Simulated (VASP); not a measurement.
Yb: single point with PBE

Crystal: Yb.

```
Yb
1.0
     3.40999    0.00000    0.00000
     0.00000    3.40999    0.00000
     0.00000    0.00000    3.40999
Yb
1
Direct
  0.00000 0.00000 0.00000
```

This isn't the form of Yb at room conditions, which is fcc.

```yaml
Program: VASP 6.6.1
Task: single point
Functional: PBE
Potentials_or_basis: VASP PAW PBE potentials, release 64 (Yb)
Cutoff: 520 eV
k_mesh: 10 × 10 × 10
Occupations: fermi-dirac, width 0.05 eV
Spin: no spin polarisation
Dipole_correction: no
Further_INCAR_settings: ALGO = Normal; EDIFF = 1e-06; NBANDS = 18
```

```
Pressure               : -0.1 GPa
Band gap on the k mesh : zero (bands 12 and 13 overlap by 0.73 eV)
```

Levels at points of the mesh, in eV from the Fermi level:
```csv
k point,band 9,band 10,band 11,band 12,band 13,band 14,band 15,band 16
"(0.00, 0.00, 0.00)",-0.32,-0.32,-0.32,-0.27,0.75,0.75,6.53,6.53
"(0.50, 0.00, 0.00)",-0.33,-0.28,-0.25,-0.25,-0.04,1.49,3.94,3.94
"(0.50, 0.50, 0.00)",-0.34,-0.31,-0.26,-0.25,0.63,3.15,3.15,4.53
"(0.50, 0.50, 0.50)",-0.27,-0.27,-0.27,0.55,0.55,0.55,5.84,6.90
```

It took 5.2 min on 1 thread of Intel Xeon 8259CL, on a shared host, peak memory 0.19 GiB.

Caveat: spin-orbit coupling is left out, which moves the levels of the heavy elements. Spin polarisation is off, so any magnetic state and its effect on volume and gap are missing.
